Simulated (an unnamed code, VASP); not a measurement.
**Two plane-wave programs on Co**

```
CELL_PARAMETERS angstrom
2.42934 0.00000 0.00000
-1.21467 2.10387 0.00000
0.00000 0.00000 3.91838
ATOMIC_POSITIONS crystal
Co 0.33333 0.66667 0.25000
Co 0.66667 0.33333 0.75000
```

Alike in both runs: functional LDA; k mesh 21 × 21 × 10; occupations gaussian, width 0.1 eV; collinear spin.

The unnamed code relaxed the structure, and its values are those at the end. VASP's run is a single point on that final structure, the one shown.

|  | VASP | unnamed code |
| --- | --- | --- |
| version | VASP 6.6.1 | unnamed code |
| potentials or method | VASP PAW LDA potentials, release 64 (Co_sv) | scalar-relativistic, plane waves, PAW |
| plane-wave cutoff (eV) | 690 | 420 |
| valence electrons in the cell | 34 | 34 |

VASP gave:

```
gap on the k mesh at the Fermi level (eV)                     : none
pressure (GPa)                                                : -1.3
net moment per atom (μB)                                      : 1.50
size of the moment on the site where the two differ most (μB) : 1.53
```

Task: Estimate the unnamed code's values.

Result: gap on the k mesh at the Fermi level (eV): none; pressure (GPa): 0.0; net moment per atom (μB): 1.52; size of the moment on the site where the two differ most (μB): 1.56.

LDA's correlation is that of Perdew and Zunger in VASP and of Perdew and Wang (1992) in the unnamed code. Site moments also hang on the region over which each program counts them. A gap of «none» marks a metal or a gap that the smearing closes.

Cost of the runs:

|  | unnamed code | VASP |
| --- | --- | --- |
| wall time | 63 s | not given |
| run on | 1 thread | 1 core |
| processor | AMD EPYC 9R45 (Zen 5) | Intel Xeon 6975P-C (Granite Rapids) |
| launch command | `dft run input.yaml --threads 1 --pin off --max-ram 2560MiB --backend cpu --events-out ev --progress --plain --runs-dir out` | `mpirun -np 1 vasp_std > vasp.out` |

Each run was timed once on a host shared with other jobs, which can slow it. The unnamed code's time covers its whole relaxation, of 8 steps. The unnamed code was a development build. These times show the scale of the cost.
